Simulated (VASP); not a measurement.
Write the native input for VASP 6.6.1 that does the following.

```
Task                   : single point
Functional             : PBE
Potentials or basis    : VASP PAW PBE potentials, release 64 (Cu, Ti_sv, N)
Cutoff                 : 520 eV
k mesh                 : 3 × 3 × 3
Occupations            : methfessel-paxton, width 0.1 eV
Spin                   : no spin polarisation
Dipole correction      : no
Further INCAR settings : LREAL = Auto; ALGO = Normal; EDIFF = 1e-06; NBANDS = 150
```

The structure of Ti14CuN16 (a cell with a defect) lies in POSCAR:

```
Ti14CuN16
1.0
   -4.2465873400      4.2465873400      4.2465873400
    4.2465873400     -4.2465873400      4.2465873400
    4.2465873400      4.2465873400     -4.2465873400
Cu Ti N
1 14 16
Direct
    0.0469901919      0.0944621365      0.0477340138
   -0.0049299404      0.2508346395      0.7522998746
    0.0078288552      0.5004108260      0.4929537182
    0.0037070841      0.7440781959      0.2466041531
    0.2399866355     -0.0066863713      0.7536698999
    0.2555088183      0.2507957304      0.4996508094
    0.2459179335      0.7440841255      0.0043321337
    0.4905428967     -0.0186027204      0.4912384889
    0.4989001529      0.2508093021      0.2560965412
    0.4922979391      0.5004357654      0.0085053115
    0.4978466339      0.7440889774      0.7407702495
    0.7530094373     -0.0067766271      0.2405955930
    0.7515141216      0.2507977825     -0.0043412543
    0.7552818237      0.5109004398      0.7559856579
    0.7401396672      0.7440716155      0.4985495543
   -0.0014133347     -0.0025327241      0.4992601940
   -0.0135321360      0.2507769708      0.2646990140
   -0.0064052980      0.4957761737     -0.0057415404
   -0.0037510910      0.7361646028      0.7402860845
    0.2505911472     -0.0056867240      0.2512631153
    0.2639685471      0.2507313858     -0.0128502650
    0.2474884744      0.4952635222      0.7481519507
    0.2506391794      0.7572701358      0.5070255113
    0.4985848154     -0.0025364601     -0.0007384475
    0.4996782132      0.2467912839      0.7474659924
    0.5018854823      0.4957899521      0.5025503753
    0.5063974503      0.7573430973      0.2513306915
    0.7434398736     -0.0056943149      0.7441087383
    0.7468104620      0.2468045698      0.5003548753
    0.7474938951      0.4952685827      0.2481691350
    0.7396380633      0.7362267740     -0.0030405458
```

These files were run (other wordings do the same):

INCAR

```
SYSTEM = Ti14CuN16
PREC = Accurate ; ENCUT = 520
EDIFF = 1E-6 ; ISMEAR = 1
SIGMA = 0.1 ; LREAL = Auto
LASPH = .True. ; NELM = 120
ALGO = Normal ; ISIF = 2
LWAVE = .False. ; LCHARG = .False.
GGA = PE ; NBANDS = 150
GGA_COMPAT = .False.
```

KPOINTS

```
Automatic mesh
0
Gamma
  3 3 3
  0 0 0
```

Potentials or basis: VASP PAW PBE potentials, release 64 (Cu, Ti_sv, N).

Run with:

```sh
$ cat potpaw_PBE.64/Cu/POTCAR potpaw_PBE.64/Ti_sv/POTCAR potpaw_PBE.64/N/POTCAR > POTCAR
$ mpirun -np 1 vasp_std > vasp.out
```

It gave:

The pressure is -0.3 GPa and the largest force is 0.050 eV/Å. The band gap on the k mesh is zero (an odd number of electrons rules out a gap without spin polarisation).

Caveat: an odd number of electrons without spin polarisation forces a metal; a magnetic or distorted state may lie lower.

Wall time 43 min on 1 thread of Intel Xeon 8259CL, with other jobs on the host, peak memory 0.69 GiB.
